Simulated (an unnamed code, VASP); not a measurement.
**One calculation of RbSr, two programs**

```
Rb Sr
1.0
     4.32750    0.00000    0.00000
    -2.16375    3.74773    0.00000
     0.00000    0.00000    8.52943
Rb Sr
1 1
Direct
  0.00000 0.00000 0.00000
  0.00000 0.00000 0.50000
```

Alike in both runs: functional PBE; k mesh 6 × 6 × 4; occupations gaussian, width 0.1 eV; no spin polarisation.

The unnamed code relaxed the structure, and its values are those at the end. VASP's run is a single point on that final structure, the one shown.

|  | VASP | unnamed code |
| --- | --- | --- |
| version | VASP 6.6.1 | unnamed code |
| potentials or method | VASP PAW PBE potentials, release 64 (Rb_sv, Sr_sv) | scalar-relativistic, plane waves, PAW |
| plane-wave cutoff (eV) | 520 | 420 |
| valence electrons in the cell | 19 | 19 |

|  | VASP | unnamed code | unnamed code less VASP |
| --- | --- | --- | --- |
| gap on the k mesh at the Fermi level (eV) | none | none | - |
| pressure (GPa) | 0.1 | 0.1 | 0.00 |

A gap of «none» marks a metal or a gap that the smearing closes.

Time and hardware:

|  | unnamed code | VASP |
| --- | --- | --- |
| wall time | 16 s | not given |
| run on | 1 thread | 1 core |
| processor | Arm Neoverse V1 | Intel Xeon 6975P-C (Granite Rapids) |
| launch command | `dft run input.yaml --threads 1 --pin off --max-ram 2560MiB --backend cpu --events-out ev --progress --plain --runs-dir out` | `mpirun -np 1 vasp_std > vasp.out` |

Each time is that of a single run on a host shared with other jobs, which can slow it. The unnamed code's time covers its whole relaxation, of 9 steps. The unnamed code was a development build.
